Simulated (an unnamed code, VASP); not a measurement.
**Sn4CO5: VASP beside the unnamed code**

```xyz
10
Lattice="3.8364 0.0000 0.0000 0.0000 6.1139 0.0000 0.0000 0.0000 23.2717" Properties=species:S:1:pos:R:3 pbc="T T T"
O     0.0000    2.4072    4.0000
O     1.9182    3.6109    5.4936
O     0.0000    4.8248    6.9798
O     1.9182    6.0618    8.4217
O     2.8773   10.6473   11.5217
Sn    1.9182    1.5056    4.7266
Sn    0.0000    4.5125    4.7670
Sn    1.9182    3.9648    7.7753
Sn    0.0000    0.7274    7.6984
C     2.8773   10.6473   12.6717
```

Alike in both runs: task single point; functional PBE; dispersion D3(BJ); k mesh 7 × 5 × 1; occupations gaussian, width 0.1 eV; no spin polarisation.

|  | VASP | unnamed code |
| --- | --- | --- |
| version | VASP 6.6.1 | unnamed code |
| potentials or method | VASP PAW PBE potentials, release 64 (O, Sn_d, C) | scalar-relativistic, plane waves, PAW |
| plane-wave cutoff (eV) | 520 | 420 |
| valence electrons in the cell | 90 | 90 |

```csv
,VASP,unnamed code,unnamed code less VASP
gap on the k mesh at the Fermi level (eV),0.90,0.91,+0.014
least direct gap on the mesh (eV),0.94,0.96,+0.016
rms of the force components (eV/Å),0.362,0.510,+0.1483
```

Noted on VASP's run: the standard files for N, O and F lose accuracy on very short bonds.

Time and hardware:

|  | VASP | unnamed code |
| --- | --- | --- |
| wall time | not given | 88 s |
| run on | 1 core | 2 threads |
| processor | Intel Xeon Platinum 8488C (Sapphire Rapids) | Arm Neoverse N1 |
| launch command | `mpirun -np 1 vasp_std > vasp.out` | `dft run input.yaml --threads 2 --pin off --max-ram 6144MiB --backend cpu --events-out ev --progress --plain --runs-dir out` |

Each time is that of a single run on a host shared with other jobs, which can slow it. A run may also have computed things that aren't shown. The unnamed code was a development build. These times show the scale of the cost.
